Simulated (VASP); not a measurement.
Crystal: NbRu.

```
Nb Ru
1.0
     3.00000    0.00000    0.00000
     0.00000    3.00000    0.00000
     0.00000    0.00000    3.38000
Nb Ru
1 1
Direct
  0.00000 0.00000 0.00000
  0.50000 0.50000 0.50000
```

- Program: VASP 6.6.1
- Task: relaxation of volume and atoms at fixed shape
- Functional: PBEsol
- Potentials or basis: VASP PAW PBE potentials, release 64 (Nb_sv, Ru_pv)
- Cutoff: 500 eV
- k mesh: 7 × 7 × 7
- Occupations: fermi-dirac, width 0.1 eV
- Spin: no spin polarisation

At the start: pressure 4.5 GPa; volume 15.21 Å³/atom.

Where does the relaxation end?

Over 3 steps the energy falls by 3.6 meV/atom and the volume is 15.47 Å³/atom (+1.7 %); space group P4/mmm (No. 123, to 0.1 Å) before and after.

Step by step:
```
step  energy change (eV)  largest force (eV/Å)  pressure (GPa)  volume (Å³)
   1              0.0000                0.0000            4.47        30.42
   2              0.0391                0.0000          -10.23        32.33
   3             -0.0071                0.0000           -0.07        30.95
```

Final structure:
```
Nb Ru
1.0
     3.01719    0.00000    0.00000
     0.00000    3.01719    0.00000
     0.00000    0.00000    3.39937
Nb Ru
1 1
Direct
  0.00000 0.00000 0.00000
  0.50000 0.50000 0.50000
```

Caveat: the PAW data sets were made with another functional, which shifts forces and pressure a little.

Cost: the PBEsol cell relaxation behind this (2 atoms in its input) took 46 s on one MPI rank of Intel Xeon 8481C. Launch command: `mpirun -np 1 vasp_std > vasp.out`. The host was shared with other jobs, which can slow a run.
